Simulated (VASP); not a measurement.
Input of a VASP 6.6.1 run:

Contents of INCAR:

```
  PREC = Accurate
  ENCUT = 1340
  EDIFF = 1E-6
  ISMEAR = 0
  SIGMA = 0.05
  LREAL = F
  LASPH = T
  NELM = 200
  ALGO = Normal
  ISIF = 2
  LWAVE = F
  LCHARG = F
  LMAXMIX = 4
  LDAU = T
  LDAUTYPE = 2
  LDAUL = 2 -1
  LDAUU = 4 0
  LDAUJ = 0 0
  LDAUPRINT = 1
  GGA = PS
  NBANDS = 19
  GGA_COMPAT = F
```

File KPOINTS:

```
Automatic mesh
0
Gamma
  8 8 8
```

POSCAR

```
NiO
1.0
    0.0000000000      2.0913095100      2.0913095100
    2.0913095100      0.0000000000      2.0913095100
    2.0913095100      2.0913095100      0.0000000000
Ni O
1 1
Direct
    0.0000000000      0.0000000000      0.0000000000
    0.5000000000      0.5000000000      0.5000000000
```

Potentials or basis: VASP PAW PBE potentials, release 64 (Ni_sv_GW, O_h).

Run with:

```console
$ cat potpaw_PBE.64/Ni_sv_GW/POTCAR potpaw_PBE.64/O_h/POTCAR > POTCAR
$ mpirun -np 1 vasp_std > vasp.out
```

(1) Predict the pressure.

(2) Predict the band gap on the k mesh.

Answers

(1) -13.3 GPa.

(2) zero (bands 12 and 13 overlap by 2.84 eV).

Caveat: the cell stands under tension; the PAW data sets were made with another functional, which shifts forces and pressure a little; the run has no spin polarisation; U without spin polarisation on a metal has little footing.

Time and hardware: the PBEsol+U single point behind this (2 atoms in its input) needed 57 s of wall time on one MPI rank of Intel Xeon Platinum 8259CL (Skylake/Cascade Lake). The host was shared with other jobs.
